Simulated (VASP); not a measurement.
NdZrS2, 8 atoms in the cell. The structure is tetragonal, space group I4_1/amd (No. 141). The conventional cell has a = 5.507 Å, b = 5.507 Å, c = 10.971 Å, α = 90.00°, β = 90.00°, γ = 90.00°. Within 3.6 Å of Nd (site symmetry -4m2) lie 6 S at 2.76 to 2.84 Å. Within 3.5 Å of Zr (site symmetry -4m2) lie 6 S at 2.64 to 2.76 Å. S (site symmetry 2mm) has 3 Zr at 2.64 to 2.76 Å and 3 Nd at 2.76 to 2.84 Å within 3.5 Å. The cell was generated, and may not be a known phase.

| Item | Value |
| --- | --- |
| Program | VASP 6.6.1 |
| Task | single point |
| Functional | PBE |
| Potentials or basis | VASP PAW PBE potentials, release 64 (Nd_3, Zr_sv, S), 4f in core |
| Cutoff | 500 eV |
| k mesh | 4 × 4 × 4 |
| Occupations | gaussian, width 0.1 eV |
| Spin | no spin polarisation |
| Dipole correction | no |
| Further INCAR settings | ALGO = Normal; EDIFF = 1e-06; NBANDS = 45 |

Potentials or basis: VASP PAW PBE potentials, release 64 (Nd_3, Zr_sv, S), 4f in core.

Command:

```bash
$ cat potpaw_PBE.64/Nd_3/POTCAR potpaw_PBE.64/Zr_sv/POTCAR potpaw_PBE.64/S/POTCAR > POTCAR
$ mpirun -np 1 vasp_std > vasp.out
```

Hardware: 1 thread of Intel(R) Xeon(R) 6975P-C (Granite Rapids), on a shared host.

Question: Estimate the wall time of this run.

Answer: Wall time 90 s on 1 thread of Intel(R) Xeon(R) 6975P-C (Granite Rapids), with other jobs on the host, peak memory 0.38 GiB. Counts: scf iterations 14, k points 13.
